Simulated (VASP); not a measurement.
# Ni in VASP: single point with PBE

Aim: the single point of Ni with PBE.

All numbers are computed with VASP 6.6.1; they aren't measurements. Logs are shortened: lines on timing, memory, paths and dates and some standing lists are left out, and cuts for length are marked.

## 1. The cell of the first run

The cell holds a slab with vacuum, 9 atoms: a = 2.500 Å, b = 3.536 Å, c = 27.001 Å, α = 90.00°, β = 90.00°, γ = 90.00°.

## 2. Single point, PBE, collinear spin, ferromagnetic start

File INCAR:

```
SYSTEM = Ni
  PREC = Accurate
  ENCUT = 520
  EDIFF = 1E-6
  ISMEAR = 0
  SIGMA = 0.1
  LREAL = .FALSE.
  LASPH = .TRUE.
  NELM = 150
  ALGO = Normal
  ISIF = 2
  LWAVE = .FALSE.
  LCHARG = .FALSE.
  ISPIN = 2
  MAGMOM = 2 2 2 2 2 2 2 2 2
  LORBIT = 11
  LMAXMIX = 4
  LDIPOL = .TRUE.
  IDIPOL = 3
  DIPOL = 0.5 0.5 0.499
  GGA = PE
  NBANDS = 59
  KPAR = 4
```

File KPOINTS:

```
Automatic mesh
0
G
  10 7 1
  0 0 0
```

File POSCAR:

```
Ni
1.0
    2.5002588700      0.0000000000      0.0000000000
    0.0000000000      3.5359000000      0.0000000000
    0.0000000000      0.0000000000     27.0010351953
Ni
9
Direct
    0.5000000000      0.5000000000      0.3148027451
    0.0000000000      0.0000000000      0.3611020510
    0.5000000000      0.5000000000      0.4074013674
    0.0000000000      0.0000000000      0.4537006837
    0.5000000000      0.5000000000      0.4993391252
    0.0000000000      0.0000000000      0.5451084124
    0.5000000000      0.5000000000      0.5910146877
    0.0000000000      0.0000000000      0.6383045842
    0.5000000000      0.5000000000      0.6792308567
```

Potentials or basis: VASP PAW PBE potentials, release 64 (Ni).

The run is started by

```sh
$ cat potpaw_PBE.64/Ni/POTCAR > POTCAR
$ mpirun -np 4 vasp_std > vasp.out
```

OUTCAR:

```text
SYSTEM = Ni
   PREC = Accurate
   ENCUT = 520
   EDIFF = 1E-6
   ISMEAR = 0
   LREAL = .FALSE.
   LASPH = .TRUE.
   NELM = 150
   ISIF = 2
   ISPIN = 2
   LORBIT = 11
   GGA = PE

 ion  position               nearest neighbor table
   1  0.500  0.500  0.315-   3 2.50   2 2.50   2 2.50   2 2.50   2 2.50
   2  0.000  0.000  0.361-   1 2.50   1 2.50   1 2.50   1 2.50   3 2.50   3 2.50   3 2.50   3 2.50
                             4 2.50
   3  0.500  0.500  0.407-   5 2.48   1 2.50   4 2.50   4 2.50   4 2.50   4 2.50   2 2.50   2 2.50
                             2 2.50   2 2.50
   4  0.000  0.000  0.454-   6 2.47   5 2.49   5 2.49   5 2.49   5 2.49   3 2.50   3 2.50   3 2.50
                             3 2.50   2 2.50
   5  0.500  0.500  0.499-   7 2.48   3 2.48   4 2.49   4 2.49   4 2.49   4 2.49   6 2.49   6 2.49
                             6 2.49   6 2.49
   6  0.000  0.000  0.545-   4 2.47   5 2.49   5 2.49   5 2.49   5 2.49   7 2.49   7 2.49   7 2.49
                             7 2.49   8 2.52
   7  0.500  0.500  0.591-   9 2.38   5 2.48   6 2.49   6 2.49   6 2.49   6 2.49   8 2.51   8 2.51
                             8 2.51   8 2.51
   8  0.000  0.000  0.638-   9 2.43   9 2.43   9 2.43   9 2.43   7 2.51   7 2.51   7 2.51   7 2.51
                             6 2.52
   9  0.500  0.500  0.679-   7 2.38   8 2.43   8 2.43   8 2.43   8 2.43

  LATTYP: Found a simple orthorhombic cell.
 ALAT       =     2.5002588700
 B/A-ratio  =     1.4142135610
 C/A-ratio  =    10.7992958326

  Lattice vectors:

 A1 = (   2.5002588700,   0.0000000000,   0.0000000000)
 A2 = (   0.0000000000,   3.5359000000,   0.0000000000)
 A3 = (   0.0000000000,   0.0000000000,  27.0010351953)

Analysis of symmetry for initial positions (statically):
=====================================================================
 Subroutine PRICEL returns:
 Original cell was already a primitive cell.

 Routine SETGRP: Setting up the symmetry group for a
 simple orthorhombic supercell.

 Subroutine GETGRP returns: Found  4 space group operations
 (whereof  4 operations were pure point group operations)
 out of a pool of  8 trial point group operations.

The static configuration has the point symmetry C_2v.

Analysis of symmetry for dynamics (positions and initial velocities):
=====================================================================
 Subroutine PRICEL returns:
 Original cell was already a primitive cell.

 Routine SETGRP: Setting up the symmetry group for a
 simple orthorhombic supercell.

 Subroutine GETGRP returns: Found  4 space group operations
 (whereof  4 operations were pure point group operations)
 out of a pool of  8 trial point group operations.

The dynamic configuration has the point symmetry C_2v.

Analysis of structural, dynamic, and magnetic symmetry:
=====================================================================
 Subroutine PRICEL returns:
 Original cell was already a primitive cell.

 Routine SETGRP: Setting up the symmetry group for a
 simple orthorhombic supercell.

 Subroutine GETGRP returns: Found  4 space group operations
 (whereof  4 operations were pure point group operations)
 out of a pool of  8 trial point group operations.

The overall configuration has the point symmetry C_2v.

 Subroutine INISYM returns: Found  4 space group operations
 (whereof  4 operations are pure point group operations),
 and found     1 'primitive' translations

----------------------------------------------------------------------------------------

                                     Primitive cell

  volume of cell :     238.7071

  direct lattice vectors                    reciprocal lattice vectors
     2.500258870  0.000000000  0.000000000     0.399958585  0.000000000  0.000000000
     0.000000000  3.535900000  0.000000000     0.000000000  0.282813428  0.000000000
     0.000000000  0.000000000 27.001035195     0.000000000  0.000000000  0.037035617

  length of vectors
     2.500258870  3.535900000 27.001035195     0.399958585  0.282813428  0.037035617

[... 86 lines left out ...]
   ICHARG =      2    charge: 1-file 2-atom 10-const
   ISPIN  =      2    spin polarized calculation?
   LNONCOLLINEAR =      F non collinear calculations
   LSORBIT =      F    spin-orbit coupling
   LASPH  =      T    aspherical Exc in radial PAW
   ENCUT  =  520.0 eV  38.22 Ry    6.18 a.u.   4.65  6.57 50.20*2*pi/ulx,y,z
   NELM   =    150;   NELMIN=  2; NELMDL= -5     # of ELM steps
   EDIFF  = 0.1E-05   stopping-criterion for ELM
   LREAL  =      F    real-space projection
   EDIFFG = 0.1E-04   stopping-criterion for IOM
   NSW    =      0    number of steps for IOM
   IBRION =     -1    ionic relax: 0-MD 1-quasi-New 2-CG
   NFREE  =      0    steps in history (QN), initial steepest desc. (CG)
   ISIF   =      2    stress and relaxation
   ISYM   =      2    0-nonsym 1-usesym 2-fastsym
   POTIM  = 0.5000    time-step for ionic-motion
   TEBEG  =    0.0;   TEEND  =   0.0 temperature during run
   PSTRESS=    0.0 pullay stress
   NELECT =      90.0000    total number of electrons
   NUPDOWN=      -1.0000    fix difference up-down
   EMIN   =  10.00;   EMAX   =-10.00  energy-range for DOS
   EFERMI =   0.00;   METHOD = LEGACY
   ISMEAR =     0;   SIGMA  =   0.10  broadening in eV -4-tet -1-fermi 0-gaus
   EFERMI_NEDOS =   21; number of points for ismear=-14 and -15
   IALGO  =     38    algorithm
   IMIX   =      4    mixing-type and parameters
     AMIX     =   0.40;   BMIX     =  1.00
     AMIX_MAG =   1.60;   BMIX_MAG =  1.00
  volume/ion in A,a.u.               =      26.52       178.99
  Fermi-wavevector in a.u.,A,eV,Ry     =   1.182680  2.234941 19.030900  1.398732
  Thomas-Fermi vector in A             =   2.318929
   LORBIT       =     11    0 simple, 1 ext, 2 COOP (PROOUT), +10 PAW based schemes
   GGA     = PE    functional components
   LHFCALC =     F    Hartree Fock is set to
   AEXX    =    0.0000 exact exchange contribution
   IVDW    =     0    specifies the selected vdW correction
   LEPSILON=     F    determine dielectric tensor
   LRPA    =     F    only Hartree local field effects (RPA)
 spin polarized calculation
 Gauss-broadening in eV      SIGMA  =   0.10
  energy-cutoff  :      520.00
  volume of cell :      238.71
 maximum number of plane-waves:      6475
 NGX is ok and might be reduce to    20

 number of electron      89.9999965 magnetization      10.0561155

 dipolmoment           0.000000      0.000000     -0.000034 electrons x Angstroem

 number of electron      89.9999966 magnetization       6.1136539

 dipolmoment           0.000000      0.000000      0.000186 electrons x Angstroem

 Free energy of the ion-electron system (eV)
  ---------------------------------------------------
  ext. energy  EPLUGINS =         0.00000000
  ---------------------------------------------------
  free energy    TOTEN  =       -46.69909928 eV

  energy without entropy =      -46.60501869  energy(sigma->0) =      -46.65205899

 E-fermi :   1.2442     XC(G=0):  -6.2227

 val. band max:        1.2401539997   @ k =   0.3000   0.2857   0.0000
 cond. band min:       1.2445392942   @ k =   0.4000   0.1429   0.0000
 fundamental gap:      0.0043852945
 Fermi energy:         1.2441838643

 spin component 1

 k-point     1 :       0.0000    0.0000    0.0000
  band No.  band energies     occupation
      1      -7.4420      1.00000
      2      -6.6253      1.00000
      3      -5.4245      1.00000
      4      -4.0152      1.00000
      5      -3.2413      1.00000
      6      -2.8878      1.00000
[... 1429 lines left out ...]
     56       7.2474      0.00000
     57       7.4158      0.00000
 Fermi energy:         1.2441838643

 spin component 2

 k-point     1 :       0.0000    0.0000    0.0000
  band No.  band energies     occupation
      1      -7.4729      1.00000
      2      -6.6500      1.00000
      3      -5.4352      1.00000
      4      -3.9623      1.00000
      5      -2.8651      1.00000
      6      -2.5961      1.00000
[... 1429 lines left out ...]
     56       7.6447      0.00000
     57       7.6742      0.00000
 [bands above 57 left out]

------------------------ aborting loop because EDIFF is reached ----------------------------------------

 vacuum level on the upper side and lower side of the slab       (xc-potential included)         0.003        -0.001

  FORCE on cell =-STRESS in cart. coord.  units (eV):
  Direction    XX          YY          ZZ          XY          YZ          ZX
  --------------------------------------------------------------------------------------
  -------------------------------------------------------------------------------------
  Total       -3.5487773     -3.1391730     -1.4255884      0.0000000      0.0000000      0.0000000
  in kB      -23.8190243    -21.0698024     -9.5684009      0.0000000      0.0000000      0.0000000
  external PRESSURE =     -18.1524092 kB  Pullay stress =       0.0000000 kB

 VOLUME and BASIS-vectors are now :
 -----------------------------------------------------------------------------
  energy-cutoff  :      520.00
  volume of cell :      238.71
      direct lattice vectors                 reciprocal lattice vectors
     2.500258870  0.000000000  0.000000000     0.399958585  0.000000000  0.000000000
     0.000000000  3.535900000  0.000000000     0.000000000  0.282813428  0.000000000
     0.000000000  0.000000000 27.001035195     0.000000000  0.000000000  0.037035617

 POSITION                                       TOTAL-FORCE (eV/Angst)
 -----------------------------------------------------------------------------------
      1.25013      1.76795      8.50000         0.000000      0.000000      0.716118
      0.00000      0.00000      9.75013         0.000000      0.000000     -0.407172
      1.25013      1.76795     11.00026         0.000000      0.000000     -0.254688
      0.00000      0.00000     12.25039         0.000000      0.000000     -0.038914
      1.25013      1.76795     13.48267         0.000000      0.000000      0.000609
      0.00000      0.00000     14.71849         0.000000      0.000000     -0.001329
      1.25013      1.76795     15.95801         0.000000      0.000000     -0.005202
      0.00000      0.00000     17.23488         0.000000      0.000000     -0.006742
      1.25013      1.76795     18.33994         0.000000      0.000000     -0.002679
 -----------------------------------------------------------------------------------
    total drift:                               -0.000000      0.000000      0.000085

  FREE ENERGIE OF THE ION-ELECTRON SYSTEM (eV)
  ---------------------------------------------------
  free  energy   TOTEN  =       -46.6990992810 eV

  energy  without entropy=      -46.6050186928  energy(sigma->0) =      -46.65205899

 vacuum level on the upper side and lower side of the slab         5.738         5.734

 total charge

# of ion       s       p       d       tot
------------------------------------------
    1        0.457   0.284   8.319   9.061
    2        0.486   0.455   8.292   9.233
    3        0.491   0.483   8.308   9.282
    4        0.494   0.489   8.311   9.294
    5        0.495   0.494   8.311   9.301
    6        0.494   0.489   8.311   9.294
    7        0.495   0.492   8.316   9.303
    8        0.498   0.473   8.304   9.275
    9        0.483   0.324   8.331   9.137
--------------------------------------------------
tot          4.393   3.981  74.804  83.178

 magnetization (x)

# of ion       s       p       d       tot
------------------------------------------
    1        0.001  -0.015   0.796   0.781
    2       -0.006  -0.025   0.723   0.691
    3       -0.006  -0.024   0.696   0.666
    4       -0.005  -0.025   0.693   0.663
    5       -0.007  -0.025   0.673   0.642
    6       -0.005  -0.025   0.695   0.665
    7       -0.006  -0.024   0.690   0.660
    8       -0.006  -0.025   0.709   0.678
    9       -0.001  -0.016   0.786   0.769
--------------------------------------------------
tot         -0.042  -0.203   6.460   6.216
```

Wall time 20 min (4 MPI ranks of AMD EPYC 7R43 (Zen 3), shared host); peak memory 0.72 GiB.

What came out:

| Property | Result |
| --- | --- |
| Free energy | -46.6991 eV |
| Largest force | 0.716 eV/Å |
| Net moment | 6.11 μB per cell |
| Site moments | Ni +0.78, +0.69, +0.67, +0.66, +0.64, +0.68, +0.77 (each value once) μB |
| Valence electrons inside the program's atomic spheres | Ni 9.06, 9.23, 9.28, 9.29, 9.30, 9.14 (each value once) |

Forces in eV/Å, atoms in the order of the input:
```
Ni   0.000  0.000  0.716
Ni   0.000  0.000 -0.407
Ni   0.000  0.000 -0.255
Ni   0.000  0.000 -0.039
Ni   0.000  0.000  0.001
Ni   0.000  0.000 -0.001
Ni   0.000  0.000 -0.005
Ni   0.000  0.000 -0.007
Ni   0.000  0.000 -0.003
```
